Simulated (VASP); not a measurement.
A run of VASP 6.6.1 is set up as follows.

INCAR

```
SYSTEM = Be6S
ALGO     = Normal         ! electronic algorithm
EDIFF    = 1E-7           ! SCF threshold, eV
EDIFFG   = -0.08          ! ionic threshold
ENCUT    = 600            ! plane-wave cutoff, eV
GGA      = PE             ! functional
GGA_COMPAT= .False.      
IBRION   = 2              ! ionic algorithm
ISIF     = 3              ! what is computed and relaxed
ISMEAR   = 0              ! smearing method
LASPH    = .True.         ! aspherical terms in the spheres
LCHARG   = .False.        ! write CHGCAR
LREAL    = .False.        ! projectors in reciprocal space
LWAVE    = .False.        ! write WAVECAR
NELM     = 120            ! most SCF steps
NELMIN   = 4            
NSW      = 36             ! ionic steps
PREC     = Accurate       ! precision mode
SIGMA    = 0.2            ! smearing width, eV
```

Contents of KPOINTS:

```
k-points
0
Gamma
  5 5 3
  0 0 0
```

The input POSCAR:

```
Be6S
1.0
    3.4778348800      0.0000000000      0.0000000000
    0.0000000000      3.4778348800      0.0000000000
    0.0000000000      0.0000000000      6.4305552100
Be S
6 1
Direct
    0.5000000000      0.5000000000      0.0000000000
    0.0000000000      0.5000000000      0.1792919100
    0.5000000000      0.0000000000      0.8207080900
    0.0000000000      0.5000000000      0.8207080900
    0.5000000000      0.0000000000      0.1792919100
    0.0000000000      0.0000000000      0.0000000000
    0.0000000000      0.0000000000      0.5000000000
```

Potentials or basis: VASP PAW PBE potentials, release 64 (Be, S).

Command:

```console
$ cat potpaw_PBE.64/Be/POTCAR potpaw_PBE.64/S/POTCAR > POTCAR
$ mpirun -np 1 vasp_std > vasp.out
```

Estimate the space group after relaxing (to 0.1 Å).

P4/mmm (No. 123).

What does it give for the band gap on the k mesh?

Zero (bands 9 and 10 overlap by 1.97 eV).

What does it give for the relaxed cell?

a = 3.218 Å, b = 3.218 Å, c = 6.523 Å, α = 90.00°, β = 90.00°, γ = 90.00°.

What does it give for the relaxed volume?

9.65 Å³/atom.

Stress tensor (GPa, compression positive):
```
 1.18  0.00  0.00
 0.00  1.18  0.00
 0.00  0.00 -0.92
```

Caveat: the k points lie up to 0.39 Å⁻¹ apart in the final cell, too coarse for converged energies and pressures of a metal.

The PBE cell relaxation behind this (7 atoms in its input) needed 2.1 min of wall time on one MPI rank of Intel Xeon 8481C. The host was shared, so the time is rough.
